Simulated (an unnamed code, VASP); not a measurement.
## One calculation of RuSe, two programs

File POSCAR:

```
RuSe
1.0
    0.0000000000      2.6776164100      2.6776164100
    2.6776164100      0.0000000000      2.6776164100
    2.6776164100      2.6776164100      0.0000000000
Ru Se
1 1
Direct
    0.5000000000      0.5000000000      0.5000000000
    0.0000000000      0.0000000000      0.0000000000
```

File INCAR.step1:

```
PREC = Accurate
ENCUT = 550
ISMEAR = 0
SIGMA = 0.05
LREAL = F
LASPH = T
NELM = 200
ISPIN = 2
MAGMOM = 1.91 -0.1
LMAXMIX = 4
LDAU = T
LDAUTYPE = 2
LDAUL = 2 -1
LDAUU = 2 0
LDAUJ = 0 0
NBANDS = 21
GGA = PE
ALGO = Normal
EDIFF = 1E-5
LWAVE = T
LCHARG = F
GGA_COMPAT = F
```

Contents of INCAR.step2:

```
PREC = Accurate
ENCUT = 550
EDIFF = 1E-6
ISMEAR = 0
SIGMA = 0.05
LREAL = F
LASPH = T
NELM = 200
ALGO = Normal
ISIF = 2
LWAVE = F
LCHARG = F
ISPIN = 2
MAGMOM = 1.91 -0.1
LORBIT = 11
LMAXMIX = 4
LDAU = T
LDAUTYPE = 2
LDAUL = 2 -1
LDAUU = 2 0
LDAUJ = 0 0
LDAUPRINT = 1
METAGGA = R2SCAN
LMIXTAU = T
NBANDS = 21
ISTART = 1
GGA_COMPAT = F
```

Contents of KPOINTS:

```
regular mesh
0
Gamma
  6 6 6
```

Input for the unnamed code:

```yaml
crystal:
  lattice:
    - [0.0, 2.67761641, 2.67761641]
    - [2.67761641, 0.0, 2.67761641]
    - [2.67761641, 2.67761641, 0.0]
  atoms:
    - { symbol: Ru, position: [0.5, 0.5, 0.5], spin: 4.0 }
    - { symbol: Se, position: [0.0, 0.0, 0.0] }
basis:
  ecutwfc: 500
  ecutrho_ratio: 4
kpoints:
  mp_grid: { grid: [6, 6, 6] }
hamiltonian:
  xc: r2scan
  hubbard:
    sites:
      - { site: 0, l: d, u_eff: 2.0, starting_ns: [{ spin: up, occupation_matrix: s0up }, { spin: down, occupation_matrix: s0down }] }
    occupation_matrices:
      s0up:
        matrix:
          - [0.97, 0.0, 0.0, 0.0, 0.0]
          - [0.0, 0.97, 0.0, 0.0, 0.0]
          - [0.0, 0.0, 0.97, 0.0, 0.0]
          - [0.0, 0.0, 0.0, 0.97, 0.0]
          - [0.0, 0.0, 0.0, 0.0, 0.97]
      s0down:
        matrix:
          - [0.02, 0.0, 0.0, 0.0, 0.0]
          - [0.0, 0.02, 0.0, 0.0, 0.0]
          - [0.0, 0.0, 0.02, 0.0, 0.0]
          - [0.0, 0.0, 0.0, 0.97, 0.0]
          - [0.0, 0.0, 0.0, 0.0, 0.02]
    ns_hold: { iters: 5 }
scf:
  occupations: { method: gaussian, width: 0.05 }
  lower_state_search: "off"
  max_iter: 150
output:
  forces: true
  stress: true
  eigenvalues: true
  populations: true
  hubbard: { sites: [{ site: 0, l: d }] }
  write_density: true
  write_potential: true
  elf: true
  volumetric_format: npy
magnetization:
  spin_polarized: true
```

Alike in both runs: task single point; functional r2SCAN; k mesh 6 × 6 × 6; occupations gaussian, width 0.05 eV; collinear spin; Hubbard terms Ru d U = 2.0 eV.

|  | VASP | unnamed code |
| --- | --- | --- |
| version | VASP 6.6.1 | unnamed code |
| potentials or method | VASP PAW PBE potentials, release 64 (Ru_pv, Se) | scalar-relativistic, plane waves, PAW |
| plane-wave cutoff (eV) | 550 | 500 |
| valence electrons in the cell | 20 | 32 |

|  | VASP | unnamed code | unnamed code less VASP |
| --- | --- | --- | --- |
| gap on the k mesh at the Fermi level (eV) | none | none | - |
| pressure (GPa) | -4.4 | -1.7 | +2.70 |
| traceless stress, the component that is largest in VASP (GPa) | 0.00 | -0.24 | -0.242 |
| net moment per atom (μB) | 1.22 | 0.93 | -0.294 |
| size of the moment on the site where the two differ most (μB) | 2.28 | 1.74 | -0.543 |

The net moments are unlike, so the other rows may belong to different states. VASP's potentials were made for PBE, not for r2SCAN. Site moments also hang on the region over which each program counts them. The programs project onto different local orbitals, so the same U acts differently, and such runs can settle in different states. A gap of «none» marks a metal or a gap that the smearing closes. VASP's potentials hold 20 valence electrons a cell and the unnamed code's 32, so a difference there can come from the potentials and not from the codes. The unnamed code's warnings: filled band counts differ across k points, specified occupation not kept, symmetry narrowed by occupation matrices.

Cost of the runs:

|  | unnamed code | VASP |
| --- | --- | --- |
| wall time | 71 s | not given |
| run on | 2 threads | 1 core |
| processor | Arm Neoverse N1 | Intel Xeon 8481C |
| launch command | `dft run input.yaml --threads 2 --pin off --max-ram 3072MiB --backend cpu --events-out ev --progress --plain --runs-dir out` | `mpirun -np 1 vasp_std > vasp.out` |

Each time is that of a single run on a shared host, so it is rough. A time includes anything else that the run computed. The unnamed code was a development build.
